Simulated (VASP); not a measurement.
Crystal: TlS.

```
Tl S
1.0
     3.59564    0.00000    0.00000
     0.00000    3.59564    0.00000
     0.00000    0.00000    3.59564
Tl S
1 1
Cartesian
  1.7978 1.7978 1.7978
  0.0000 0.0000 0.0000
```

* Program: VASP 6.6.1
* Task: relaxation of cell and atoms
* Functional: LDA
* Potentials or basis: VASP PAW LDA potentials, release 64 (Tl_d, S)
* Cutoff: 600 eV
* k mesh: 8 × 8 × 8
* Occupations: methfessel-paxton, width 0.1 eV
* Spin: no spin polarisation

At the start: pressure -4.9 GPa; volume 23.24 Å³/atom.

Problem. Where does the relaxation end?

Solution. Over 16 steps the energy falls by 37.1 meV/atom and the volume is 21.05 Å³/atom (-9.4 %); space group Pm-3m (No. 221, to 0.1 Å) before and after.

Step by step:
| step | energy change (eV) | largest force (eV/Å) | pressure (GPa) | volume (Å³) |
| --- | --- | --- | --- | --- |
| 1 | 0.0000 | 0.0000 | -4.86 | 46.49 |
| 2 | -0.0740 | 0.0000 | 0.30 | 41.90 |
| 3 | -0.0742 | 0.0000 | 0.01 | 42.09 |
| 4 | -0.0741 | 0.0000 | -0.12 | 42.18 |
| 5 | -0.0741 | 0.0000 | -0.12 | 42.18 |
| 6 | -0.0741 | 0.0000 | -0.12 | 42.17 |
| 7 | -0.0741 | 0.0000 | -0.11 | 42.17 |
| 8 | -0.0741 | 0.0000 | -0.11 | 42.17 |
| 9 | -0.0741 | 0.0000 | -0.12 | 42.17 |
| 10 | -0.0741 | 0.0000 | -0.12 | 42.17 |
| 11 | -0.0741 | 0.0000 | -0.11 | 42.16 |
| 12 | -0.0742 | 0.0000 | -0.10 | 42.16 |
| 13 | -0.0742 | 0.0000 | -0.09 | 42.15 |
| 14 | -0.0742 | 0.0000 | -0.07 | 42.13 |
| 15 | -0.0742 | 0.0000 | -0.01 | 42.10 |
| 16 | -0.0742 | 0.0000 | 0.00 | 42.10 |

Final structure:
```
CELL_PARAMETERS angstrom
3.47865 0.00000 0.00000
0.00000 3.47865 0.00000
0.00000 0.00000 3.47865
ATOMIC_POSITIONS crystal
Tl 0.50000 0.50000 0.50000
S 0.00000 0.00000 0.00000
```

Caveat: an odd number of electrons without spin polarisation forces a metal; a magnetic or distorted state may lie lower.

Run time: the LDA cell relaxation behind this (2 atoms in its input) took 1.8 min (wall time) on one MPI rank of Intel Xeon 8481C. Launch command: `mpirun -np 1 vasp_std > vasp.out`. The host was shared, so the time is rough.
